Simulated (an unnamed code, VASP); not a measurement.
# Os: VASP and the unnamed code over several settings

```xyz
2
Lattice="2.7522 0.0000 0.0000 -1.3761 2.3835 0.0000 0.0000 0.0000 4.3483" Properties=species:S:1:pos:R:3 pbc="T T T"
Os    1.3761    0.7945    3.2612
Os    0.0000    1.5890    1.0871
```

Single points on this cell with VASP 6.6.1 and the unnamed code. Each row is one pair of runs. Alike in all rows: spin: off; smearing: fermi-dirac, width 0.05 eV.

| level | k mesh | VASP's potentials, cutoff | unnamed code's potentials, cutoff | gap on the k mesh at the Fermi level (eV), VASP | gap on the k mesh at the Fermi level (eV), the unnamed code |
| --- | --- | --- | --- | --- | --- |
| HSE06 | 6 × 6 × 3 | VASP PAW PBE potentials, release 64 (Os_sv_GW), 420 eV | unnamed-code PAW, 420 eV | none | none |
| LDA | 11 × 11 × 6 | VASP PAW LDA potentials, release 64 (Os), 520 eV | unnamed-code PAW, 420 eV | none | none |
| r2SCAN | 11 × 11 × 6 | VASP PAW PBE potentials, release 64 (Os), 520 eV | unnamed-code PAW, 500 eV | none | none |
| r2SCAN0 | 6 × 6 × 3 | VASP PAW PBE potentials, release 64 (Os), 520 eV | unnamed-code PAW, 500 eV | none | none |
| HF | 6 × 6 × 3 | VASP PAW PBE potentials, release 64 (Os), 520 eV | unnamed-code PAW, 420 eV | none | none |
| PBE exchange alone | 11 × 11 × 6 | VASP PAW PBE potentials, release 64 (Os), 520 eV | unnamed-code PAW, 420 eV | none | none |

VASP's potentials hold 16 valence electrons a cell and the unnamed code's 32 in some rows, so a difference there can come from the potentials and not from the codes.

A gap of «none» marks a metal or a gap that the smearing closes.

The k mesh is coarse in some rows, so the values compare programs but aren't converged. Spin-orbit coupling is off throughout.

Wall times: LDA single point in the unnamed code, 1.3 s on 2 threads; r2SCAN0 single point in the unnamed code, 12 s on 2 threads. Between them, the runs used 1 to 2 threads of various AMD EPYC, Arm Neoverse and Intel Xeon processors. Each time covers all that its run computed. The hosts were shared, and the unnamed code was a development build.
